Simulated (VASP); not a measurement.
# Fe3Co (P4/mmm) in VASP: a series of runs

Fe3Co is run at these levels: r2SCAN; tasks: single point.

Everything below comes from runs of VASP 6.6.1. Logs are shortened: lines on timing, memory, paths and dates and some standing lists are left out, and cuts for length are marked.

## 1. The cell of the first run

The structure is tetragonal, space group P4/mmm (No. 123). Conventional cell: a = 4.024 Å, b = 4.024 Å, c = 2.828 Å, α = 90.00°, β = 90.00°, γ = 90.00°. Fe (site symmetry 4/mmm) has 10 Fe at 2.46 to 2.83 Å and 4 Co at 2.85 Å within 3.2 Å. Fe (site symmetry mmm) has 10 Fe at 2.46 to 2.85 Å and 4 Co at 2.46 Å within 3.2 Å. Within 3.2 Å of Co (site symmetry 4/mmm) lie 12 Fe at 2.46 to 2.85 Å and 2 Co at 2.83 Å.

## 2. Single point, r2SCAN, collinear spin, ferromagnetic start

POSCAR

```
Fe3Co
1.0
    4.0235794450      0.0000000000      0.0000000000
    0.0000000000      4.0235794450      0.0000000000
    0.0000000000      0.0000000000      2.8277051700
Fe Co
3 1
Direct
    0.5000000000      0.5000000000      0.0000000000
    0.5000000000      0.0000000000      0.5000000000
    0.0000000000      0.5000000000      0.5000000000
    0.0000000000      0.0000000000      0.0000000000
```

INCAR.step1

```
SYSTEM = Fe3Co
PREC = Accurate
ENCUT = 520
ISMEAR = 0
SIGMA = 0.1
LREAL = .False.
LASPH = .True.
NELM = 150
ISPIN = 2
MAGMOM = 2.96 3.16 3.16 2.11
LMAXMIX = 4
NBANDS = 28
GGA = PE
ALGO = Normal
EDIFF = 1E-4
LWAVE = .True.
LCHARG = .False.
```

INCAR.step2

```
SYSTEM = Fe3Co
PREC = Accurate
ENCUT = 520
EDIFF = 1E-6
ISMEAR = 0
SIGMA = 0.1
LREAL = .False.
LASPH = .True.
NELM = 150
ALGO = Normal
ISIF = 2
LWAVE = .False.
LCHARG = .False.
ISPIN = 2
MAGMOM = 2.96 3.16 3.16 2.11
LORBIT = 11
LMAXMIX = 4
METAGGA = R2SCAN
LMIXTAU = .True.
NBANDS = 28
ISTART = 1
```

KPOINTS

```
Automatic mesh
0
Gamma
  1 1 1
  0 0 0
```

Potentials or basis: VASP PAW PBE potentials, release 64 (Fe, Co).

Run with:

```sh
$ cat potpaw_PBE.64/Fe/POTCAR potpaw_PBE.64/Co/POTCAR > POTCAR
$ cp INCAR.step1 INCAR
$ mpirun -np 1 vasp_gam > vasp.out
$ cp INCAR.step2 INCAR
$ mpirun -np 1 vasp_gam > vasp.out
```

OUTCAR:

```text
SYSTEM = Fe3Co
   PREC = Accurate
   ENCUT = 520
   EDIFF = 1E-6
   ISMEAR = 0
   LREAL = .False.
   LASPH = .True.
   NELM = 150
   ISIF = 2
   ISPIN = 2
   LORBIT = 11
   METAGGA = R2SCAN
   ISTART = 1

 ion  position               nearest neighbor table
   1  0.500  0.500  0.000-   2 2.46   3 2.46   2 2.46   3 2.46   2 2.46   2 2.46   3 2.46   3 2.46
                             4 2.85   4 2.85   4 2.85   4 2.85
   2  0.500  0.000  0.500-   1 2.46   4 2.46   1 2.46   4 2.46   1 2.46   1 2.46   4 2.46   4 2.46
                             3 2.85   3 2.85   3 2.85   3 2.85
   3  0.000  0.500  0.500-   1 2.46   4 2.46   1 2.46   4 2.46   4 2.46   4 2.46   1 2.46   1 2.46
                             2 2.85   2 2.85   2 2.85   2 2.85
   4  0.000  0.000  0.000-   2 2.46   3 2.46   2 2.46   3 2.46   3 2.46   3 2.46   2 2.46   2 2.46
                             1 2.85   1 2.85   1 2.85   1 2.85

  LATTYP: Found a simple tetragonal cell.
 ALAT       =     4.0235794450
 C/A-ratio  =     0.7027834814

  Lattice vectors:

 A1 = (   4.0235794450,   0.0000000000,   0.0000000000)
 A2 = (   0.0000000000,   4.0235794450,   0.0000000000)
 A3 = (   0.0000000000,   0.0000000000,   2.8277051700)

Analysis of symmetry for initial positions (statically):
=====================================================================
 Subroutine PRICEL returns:
 Original cell was already a primitive cell.

 Routine SETGRP: Setting up the symmetry group for a
 simple tetragonal supercell.

 Subroutine GETGRP returns: Found 16 space group operations
 (whereof 16 operations were pure point group operations)
 out of a pool of 16 trial point group operations.

The static configuration has the point symmetry D_4h.

Analysis of symmetry for dynamics (positions and initial velocities):
=====================================================================
 Subroutine PRICEL returns:
 Original cell was already a primitive cell.

 Routine SETGRP: Setting up the symmetry group for a
 simple tetragonal supercell.

 Subroutine GETGRP returns: Found 16 space group operations
 (whereof 16 operations were pure point group operations)
 out of a pool of 16 trial point group operations.

The dynamic configuration has the point symmetry D_4h.

Analysis of structural, dynamic, and magnetic symmetry:
=====================================================================
 Subroutine PRICEL returns:
 Original cell was already a primitive cell.

 Routine SETGRP: Setting up the symmetry group for a
 simple tetragonal supercell.

 Subroutine GETGRP returns: Found 16 space group operations
 (whereof 16 operations were pure point group operations)
 out of a pool of 16 trial point group operations.

The overall configuration has the point symmetry D_4h.

 Subroutine INISYM returns: Found 16 space group operations
 (whereof 16 operations are pure point group operations),
 and found     1 'primitive' translations

----------------------------------------------------------------------------------------

                                     Primitive cell

  volume of cell :      45.7783

  direct lattice vectors                    reciprocal lattice vectors
     4.023579445  0.000000000  0.000000000     0.248534921  0.000000000  0.000000000
     0.000000000  4.023579445  0.000000000     0.000000000  0.248534921  0.000000000
     0.000000000  0.000000000  2.827705170     0.000000000  0.000000000  0.353643658

  length of vectors
     4.023579445  4.023579445  2.827705170     0.248534921  0.248534921  0.353643658

  position of ions in fractional coordinates (direct lattice)
     0.500000000  0.500000000  0.000000000
     0.500000000  0.000000000  0.500000000
     0.000000000  0.500000000  0.500000000
     0.000000000  0.000000000  0.000000000

  ion indices of the primitive-cell ions
   primitive index   ion index
                 1           1
                 2           2
                 3           3
                 4           4

----------------------------------------------------------------------------------------

 KPOINTS: Automatic mesh

Automatic generation of k-mesh.
 Grid dimensions read from file:
 generate k-points for:    1    1    1

 Generating k-lattice:

  Cartesian coordinates                     Fractional coordinates (reciprocal lattice)
     0.248534921  0.000000000  0.000000000     1.000000000  0.000000000  0.000000000
     0.000000000  0.248534921  0.000000000     0.000000000  1.000000000  0.000000000
     0.000000000  0.000000000  0.353643658     0.000000000  0.000000000  1.000000000

  Length of vectors
     0.248534921  0.248534921  0.353643658

  Shift w.r.t. Gamma in fractional coordinates (k-lattice)
     0.000000000  0.000000000  0.000000000

 Subroutine IBZKPT returns following result:
 ===========================================

 Found      1 irreducible k-points:

 Following reciprocal coordinates:
            Coordinates               Weight
  0.000000  0.000000  0.000000      1.000000
   k-points           NKPTS =      1   k-points in BZ     NKDIM =      1   number of bands    NBANDS=     28
   number of dos      NEDOS =    301   number of ions     NIONS =      4
   total plane-waves  NPLWV =  21600
   dimension x,y,z NGX =    30 NGY =   30 NGZ =   24
   dimension x,y,z NGXF=    60 NGYF=   60 NGZF=   48
   ions per type =               3   1
   NGX,Y,Z   is equivalent  to a cutoff of  12.40, 12.40, 14.11 a.u.
   NGXF,Y,Z  is equivalent  to a cutoff of  24.79, 24.79, 28.22 a.u.
 SYSTEM =  Fe3Co
   PREC   = accura    normal or accurate (medium, high low for compatibility)
   ISTART =      1    job   : 0-new  1-cont  2-samecut
   ICHARG =      0    charge: 1-file 2-atom 10-const
   ISPIN  =      2    spin polarized calculation?
   LNONCOLLINEAR =      F non collinear calculations
   LSORBIT =      F    spin-orbit coupling
   LASPH  =      T    aspherical Exc in radial PAW
   ENCUT  =  520.0 eV  38.22 Ry    6.18 a.u.   7.48  7.48  5.26*2*pi/ulx,y,z
   NELM   =    150;   NELMIN=  2; NELMDL=  0     # of ELM steps
   EDIFF  = 0.1E-05   stopping-criterion for ELM
   LREAL  =      F    real-space projection
   EDIFFG = 0.1E-04   stopping-criterion for IOM
   NSW    =      0    number of steps for IOM
   IBRION =     -1    ionic relax: 0-MD 1-quasi-New 2-CG
   NFREE  =      0    steps in history (QN), initial steepest desc. (CG)
   ISIF   =      2    stress and relaxation
   ISYM   =      2    0-nonsym 1-usesym 2-fastsym
   POTIM  = 0.5000    time-step for ionic-motion
   TEBEG  =    0.0;   TEEND  =   0.0 temperature during run
   PSTRESS=    0.0 pullay stress
   NELECT =      33.0000    total number of electrons
   NUPDOWN=      -1.0000    fix difference up-down
   EMIN   =  10.00;   EMAX   =-10.00  energy-range for DOS
   EFERMI =   0.00;   METHOD = LEGACY
   ISMEAR =     0;   SIGMA  =   0.10  broadening in eV -4-tet -1-fermi 0-gaus
   EFERMI_NEDOS =   21; number of points for ismear=-14 and -15
   IALGO  =     38    algorithm
   IMIX   =      4    mixing-type and parameters
     AMIX     =   0.40;   BMIX     =  1.00
     AMIX_MAG =   1.60;   BMIX_MAG =  1.00
  volume/ion in A,a.u.               =      11.44        77.23
  Fermi-wavevector in a.u.,A,eV,Ry     =   1.467888  2.773907 29.316425  2.154696
  Thomas-Fermi vector in A             =   2.583452
   LORBIT       =     11    0 simple, 1 ext, 2 COOP (PROOUT), +10 PAW based schemes
   METAGGA = R2SCAN    functional components
   LHFCALC =     F    Hartree Fock is set to
   AEXX    =    0.0000 exact exchange contribution
   IVDW    =     0    specifies the selected vdW correction
   LEPSILON=     F    determine dielectric tensor
   LRPA    =     F    only Hartree local field effects (RPA)
 spin polarized calculation
 Gauss-broadening in eV      SIGMA  =   0.10
  energy-cutoff  :      520.00
  volume of cell :       45.78
 maximum number of plane-waves:       622
 NGX is ok and might be reduce to    30

 number of electron      33.0000006 magnetization      13.0000024

 Free energy of the ion-electron system (eV)
  ---------------------------------------------------
  ext. energy  EPLUGINS =         0.00000000
  ---------------------------------------------------
  free energy    TOTEN  =       -57.76699162 eV

  energy without entropy =      -57.76699161  energy(sigma->0) =      -57.76699162

 E-fermi :   7.8890     XC(G=0): -13.9019

 val. band max:        7.4898531437   @ k =   0.0000   0.0000   0.0000
 cond. band min:       8.2880962604   @ k =   0.0000   0.0000   0.0000
 fundamental gap:      0.7982431167
 Fermi energy:         7.8890084102

 spin component 1

 k-point     1 :       0.0000    0.0000    0.0000
  band No.  band energies     occupation
      1      -2.8564      1.00000
      2       1.0543      1.00000
      3       1.5510      1.00000
      4       1.6832      1.00000
      5       1.7730      1.00000
      6       3.0859      1.00000
[... 20 lines left out ...]
     27      16.5632      0.00000
     28      16.5632      0.00000
 Fermi energy:         7.8890084102

 spin component 2

 k-point     1 :       0.0000    0.0000    0.0000
  band No.  band energies     occupation
      1      -1.3165      1.00000
      2       3.4579      1.00000
      3       3.5304      1.00000
      4       4.6100      1.00000
      5       5.2238      1.00000
      6       6.0921      1.00000
[... 20 lines left out ...]
     27      17.5526      0.00000
     28      18.0668      0.00000

------------------------ aborting loop because EDIFF is reached ----------------------------------------

  FORCE on cell =-STRESS in cart. coord.  units (eV):
  Direction    XX          YY          ZZ          XY          YZ          ZX
  --------------------------------------------------------------------------------------
  -------------------------------------------------------------------------------------
  Total        3.9368567      3.9368567     -2.4040290      0.0000000      0.0000000      0.0000000
  in kB      137.7846697    137.7846697    -84.1377707      0.0000000      0.0000000      0.0000000
  external PRESSURE =      63.8105229 kB  Pullay stress =       0.0000000 kB

 VOLUME and BASIS-vectors are now :
 -----------------------------------------------------------------------------
  energy-cutoff  :      520.00
  volume of cell :       45.78
      direct lattice vectors                 reciprocal lattice vectors
     4.023579445  0.000000000  0.000000000     0.248534921  0.000000000  0.000000000
     0.000000000  4.023579445  0.000000000     0.000000000  0.248534921  0.000000000
     0.000000000  0.000000000  2.827705170     0.000000000  0.000000000  0.353643658

 POSITION                                       TOTAL-FORCE (eV/Angst)
 -----------------------------------------------------------------------------------
      2.01179      2.01179      0.00000         0.000000      0.000000      0.000000
      2.01179      0.00000      1.41385         0.000000      0.000000      0.000000
      0.00000      2.01179      1.41385         0.000000      0.000000      0.000000
      0.00000      0.00000      0.00000         0.000000      0.000000      0.000000
 -----------------------------------------------------------------------------------
    total drift:                                0.000000      0.000000     -0.000000

  FREE ENERGIE OF THE ION-ELECTRON SYSTEM (eV)
  ---------------------------------------------------
  free  energy   TOTEN  =       -57.7669916228 eV

  energy  without entropy=      -57.7669916091  energy(sigma->0) =      -57.76699162

 total charge

# of ion       s       p       d       tot
------------------------------------------
    1        0.539   0.339   6.478   7.357
    2        0.534   0.350   6.418   7.302
    3        0.534   0.350   6.418   7.302
    4        0.552   0.351   7.456   8.359
--------------------------------------------------
tot          2.159   1.391  26.770  30.320

 magnetization (x)

# of ion       s       p       d       tot
------------------------------------------
    1       -0.021   0.339   2.932   3.250
    2       -0.011   0.350   3.014   3.353
    3       -0.011   0.350   3.014   3.353
    4       -0.028   0.351   2.030   2.353
--------------------------------------------------
tot         -0.071   1.391  10.989  12.309
```

Run time: 61 s. Hardware: 1 thread of Intel Xeon 8259CL, shared host; peak memory 0.14 GiB.

What came out:

* Free energy: -57.7670 eV
* Pressure: 6.4 GPa
* Net moment: 13.00 μB per cell
* Site moments: Fe +3.25, +3.35 (each value once); Co +2.35 μB
* Valence electrons inside the program's atomic spheres: Fe 7.36, 7.30 (each value once); Co 8.36

Stress tensor (GPa, compression positive):
```
13.78  0.00  0.00
 0.00 13.78  0.00
 0.00  0.00 -8.41
```

Levels at points of the mesh, in eV from the Fermi level:
Spin up:
```
           k point  band 20  band 21  band 22  band 23  band 24  band 25  band 26  band 27
(0.00, 0.00, 0.00)    -1.35    -1.19    -0.85    -0.85     6.00     6.14     8.62     8.67
```
Spin down:
```tsv
k point	band 8	band 9	band 10	band 11	band 12	band 13
(0.00, 0.00, 0.00)	-0.69	-0.40	-0.40	0.40	0.40	1.49
```

Caveat: the k points lie up to 2.22 Å⁻¹ apart, too coarse for converged energies, forces and pressures; the PAW data sets were made with another functional, which shifts forces and pressure a little.

(Part 1 of 2 ends here.)
